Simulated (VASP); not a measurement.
Write the native input for VASP 6.6.1 that does the following.

```yaml
Task: relaxation of cell and atoms
Functional: PBEsol
Potentials_or_basis: VASP PAW PBE potentials, release 64 (Cu)
Cutoff: 600 eV
k_mesh: 9 × 9 × 9
Occupations: gaussian, width 0.1 eV
Spin: no spin polarisation
Dipole_correction: no
Further_INCAR_settings: ALGO = Normal; EDIFF = 1e-07; IBRION = 2; EDIFFG = -0.04; NSW = 90; ISIF = 3
```

The structure of Cu lies in POSCAR:

```
Cu
1.0
    1.3502658224      0.7795763361      1.7436376031
   -1.3502658224      0.7795763361      1.7436376031
    0.0000000000     -1.5591526721      1.7436376031
Cu
1
Direct
    0.0000000000      0.0000000000      0.0000000000
```

These files were run (other wordings do the same):

INCAR

```
SYSTEM = Cu
PREC = Accurate
ENCUT = 600
EDIFF = 1E-7
ISMEAR = 0
SIGMA = 0.1
LREAL = .FALSE.
LASPH = .TRUE.
NELM = 120
ALGO = Normal
ISIF = 3
LWAVE = .FALSE.
LCHARG = .FALSE.
GGA = PS
IBRION = 2
NSW = 90
EDIFFG = -0.04
GGA_COMPAT = .FALSE.
NELMIN = 4
```

KPOINTS

```
regular mesh
0
G
  9 9 9
  0 0 0
```

Potentials or basis: VASP PAW PBE potentials, release 64 (Cu).

Launch:

```bash
$ cat potpaw_PBE.64/Cu/POTCAR > POTCAR
$ mpirun -np 1 vasp_std > vasp.out
```

Results of the run:

| Property | Result |
| --- | --- |
| Relaxed volume | 11.36 Å³/atom |
| Relaxed cell | a = 2.522 Å, b = 2.522 Å, c = 2.522 Å, α = 60.06°, β = 60.06°, γ = 60.06° |
| Space group after relaxing (to 0.1 Å) | Fm-3m (No. 225) |
| Energy gained by relaxing | 237.9 meV/atom |
| Ionic steps | 8 |
| Pressure after relaxing | 0.0 GPa |
| Band gap on the k mesh | zero (an odd number of electrons rules out a gap without spin polarisation) |

Caveat: the PAW data sets were made with another functional, which shifts forces and pressure a little.

It took 34 s on 1 thread of Intel(R) Xeon(R) Platinum 8488C (Sapphire Rapids), with other jobs on the host, peak memory 0.14 GiB.
